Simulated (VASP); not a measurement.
A run of VASP 6.6.1 is set up as follows.

Contents of INCAR:

```
PREC = Accurate ; ENCUT = 520
EDIFF = 1E-6 ; ISMEAR = 0
SIGMA = 0.05 ; LREAL = F
LASPH = T ; NELM = 150
ALGO = Normal ; ISIF = 2
LWAVE = F ; LCHARG = T
ISPIN = 2 ; MAGMOM = 1.47 0
LORBIT = 11 ; LMAXMIX = 4
GGA = PS ; LELF = T
LVHAR = T ; NBANDS = 19
```

KPOINTS

```
regular mesh
0
Gamma
  12 12 12
```

File POSCAR:

```
NiO
1.0
    0.0000000000      2.2277084850      2.2277084850
    2.2277084850      0.0000000000      2.2277084850
    2.2277084850      2.2277084850      0.0000000000
Ni O
1 1
Direct
    0.0000000000      0.0000000000      0.0000000000
    0.2500000000      0.2500000000      0.2500000000
```

Potentials or basis: VASP PAW PBE potentials, release 64 (Ni, O).

Run with:

```bash
$ cat potpaw_PBE.64/Ni/POTCAR potpaw_PBE.64/O/POTCAR > POTCAR
$ mpirun -np 1 vasp_std > vasp.out
```

Task: Estimate the net moment.

Result: 1.78 μB per cell.

Task: Estimate the site moments.

Result: Ni +1.40; O +0.33 μB.

Caveat: the cell stands under tension; a cell with one magnetic atom can't hold antiferromagnetic order, which such compounds often take.

Time and hardware: the PBEsol single point behind this (2 atoms in its input) took 30 s on one MPI rank of Intel Xeon Platinum 8488C (Sapphire Rapids). The host was shared, so the time is rough.
